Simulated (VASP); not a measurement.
Runs of VASP 6.6.1 on NaH. Symmetry: Fm-3m, No. 225, cubic system. The conventional cell has a = 4.795 Å, b = 4.795 Å, c = 4.795 Å, α = 90.00°, β = 90.00°, γ = 90.00°. Within 3.2 Å of Na (site symmetry m-3m) lie 6 H at 2.40 Å. H (site symmetry m-3m) has 6 Na at 2.40 Å within 3.2 Å. 

```csv
level,potentials or basis,k mesh,gap on the mesh (eV),pressure (GPa)
PBEsol,"VASP PAW PBE potentials, release 64 (Na_pv, H)",6 × 6 × 6,3.65,-0.1
PBE,"VASP PAW PBE potentials, release 64 (Na_pv, H)",8 × 8 × 8,3.80,0.5
PBE,"VASP PAW PBE potentials, release 64 (Na_pv, H)",12 × 12 × 12,3.80,0.5
LDA,"VASP PAW LDA potentials, release 64 (Na_pv, H)",6 × 6 × 6,(b),-1.7
PBE,"VASP PAW PBE potentials, release 64 (Na_pv, H)",14 × 14 × 14,(a),0.5
```

Alike in all rows: task single point; no spin polarisation; cell as given; cutoff (eV) 500; smearing gaussian 0.01 eV.

Problem. Fill in the values left out.

Solution. (a) 3.81; (b) 3.49.

Caveats: the PAW data sets were made with another functional, which shifts forces and pressure a little (at least some runs).

A k mesh can miss the band edges.

Wall time of the runs with 2 atoms in the input: LDA single point, 5 s; PBEsol single point, 6.1 s; PBE single point (3 runs), 9.6 to 26 s each. They ran on one MPI rank of Intel Xeon Platinum 8259CL (Skylake/Cascade Lake). The times give a sense of scale, and aren't a controlled comparison. The hosts were shared with other jobs, which can slow a run.
